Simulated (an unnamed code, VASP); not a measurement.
## Two plane-wave programs on SiO2

File POSCAR:

```
SiO2
1.0
    0.0000000000      4.7167919478      7.3656044906
    2.3571954337      0.0000000000      7.3656044906
    2.3571954337      4.6512004453     -0.1024257739
Si O
4 8
Direct
    0.5614200265      0.5635273446      0.9360818059
    0.3103217311      0.3165233713      0.6919222462
    0.6885799735      0.6864726554      0.3139181941
    0.9396782689      0.9334766287      0.5580777538
    0.6250000000      0.1250000000      0.6250000000
    0.6250000000      0.6250000000      0.1250000000
    0.6250000000      0.6250000000      0.6250000000
    0.1250000000      0.6250000000      0.6250000000
    0.1900104930      0.8070720317      0.1817745337
    0.8169309809      0.1844574620      0.8103551326
    0.4330690191      0.0655425380      0.4396448674
    0.0599895070      0.4429279683      0.0682254663
```

File INCAR.step1:

```
SYSTEM = SiO2
ALGO = Normal ; EDIFF = 1E-4
ENCUT = 520 ; GGA = PE
ISMEAR = 0 ; KPAR = 4
LASPH = .TRUE. ; LCHARG = .FALSE.
LREAL = .FALSE. ; LWAVE = .TRUE.
NBANDS = 44 ; NELM = 60
PREC = Accurate ; SIGMA = 0.02
```

Contents of INCAR.step2:

```
SYSTEM = SiO2
ALGO = Normal ; EDIFF = 1E-7
ENCUT = 520 ; ISIF = 2
ISMEAR = 0 ; ISTART = 1
KPAR = 4 ; LASPH = .TRUE.
LCHARG = .TRUE. ; LMIXTAU = .TRUE.
LREAL = .FALSE. ; LVHAR = .TRUE.
LWAVE = .FALSE. ; METAGGA = R2SCAN
NBANDS = 44 ; NELM = 60
PREC = Accurate ; SIGMA = 0.02
```

KPOINTS

```
k-points
0
G
  6 6 6
  0 0 0
```

Input for the unnamed code:

```yaml
crystal:
  lattice:
    - [0.0, 4.7167919478, 7.3656044906]
    - [2.3571954337, 0.0, 7.3656044906]
    - [2.3571954337, 4.6512004453, -0.1024257739]
  atoms:
    - { symbol: Si, position: [0.5614200265, 0.5635273446, 0.9360818059] }
    - { symbol: Si, position: [0.3103217311, 0.3165233713, 0.6919222462] }
    - { symbol: Si, position: [0.6885799735, 0.6864726554, 0.3139181941] }
    - { symbol: Si, position: [0.9396782689, 0.9334766287, 0.5580777538] }
    - { symbol: O, position: [0.625, 0.125, 0.625] }
    - { symbol: O, position: [0.625, 0.625, 0.125] }
    - { symbol: O, position: [0.625, 0.625, 0.625] }
    - { symbol: O, position: [0.125, 0.625, 0.625] }
    - { symbol: O, position: [0.190010493, 0.8070720317, 0.1817745337] }
    - { symbol: O, position: [0.8169309809, 0.184457462, 0.8103551326] }
    - { symbol: O, position: [0.4330690191, 0.065542538, 0.4396448674] }
    - { symbol: O, position: [0.059989507, 0.4429279683, 0.0682254663] }
basis:
  ecutwfc: 500
kpoints:
  mp_grid: { grid: [6, 6, 6] }
  band_path: { path: [VBM, CBM], npoints: 2 }
hamiltonian:
  xc: r2scan
scf:
  occupations: { method: gaussian, width: 0.02 }
output:
  forces: true
  stress: true
  eigenvalues: true
checkpoint:
  read: start.run
  write: ck
  compress: false
  write_wavefunctions: false
  write_every: 100000
```

Alike in both runs: task single point; functional r2SCAN; k mesh 6 × 6 × 6; occupations gaussian, width 0.02 eV; no spin polarisation.

|  | VASP | unnamed code |
| --- | --- | --- |
| version | VASP 6.6.1 | unnamed code |
| potentials or method | VASP PAW PBE potentials, release 64 (Si, O) | scalar-relativistic, plane waves, PAW |
| plane-wave cutoff (eV) | 520 | 500 |
| valence electrons in the cell | 64 | 64 |

The unnamed code gave:

| Quantity | Value |
| --- | --- |
| gap on the k mesh at the Fermi level (eV) | 6.36 |
| least direct gap on the mesh (eV) | 6.36 |
| pressure (GPa) | -0.1 |
| traceless stress, the component that is largest in VASP (GPa) | 2.34 |
| rms of the force components (eV/Å) | 0.002 |

Task: Estimate VASP's values.

Result: gap on the k mesh at the Fermi level (eV): 6.36; least direct gap on the mesh (eV): 6.36; pressure (GPa): 0.1; traceless stress, the component that is largest in VASP (GPa): 2.37; rms of the force components (eV/Å): 0.014.

VASP's potentials were made for PBE, not for r2SCAN. Atom by atom the forces differ by 0.014 eV/Å (rms over components).

Run times:

|  | unnamed code | VASP |
| --- | --- | --- |
| wall time | 119 s | not given |
| run on | 2 threads | 4 cores (one MPI rank each) |
| processor | Arm Neoverse V1 | virtual AMD Turin |
| launch command | `dft run input.yaml --threads 2 --pin off --max-ram 5120MiB --backend cpu --events-out ev --progress --plain --runs-dir out` | `mpirun -np 4 vasp_std > vasp.out` |

Each time is that of a single run on a shared host, so it is rough. A run may also have computed things that aren't shown. The unnamed code was a development build. These times show the scale of the cost.
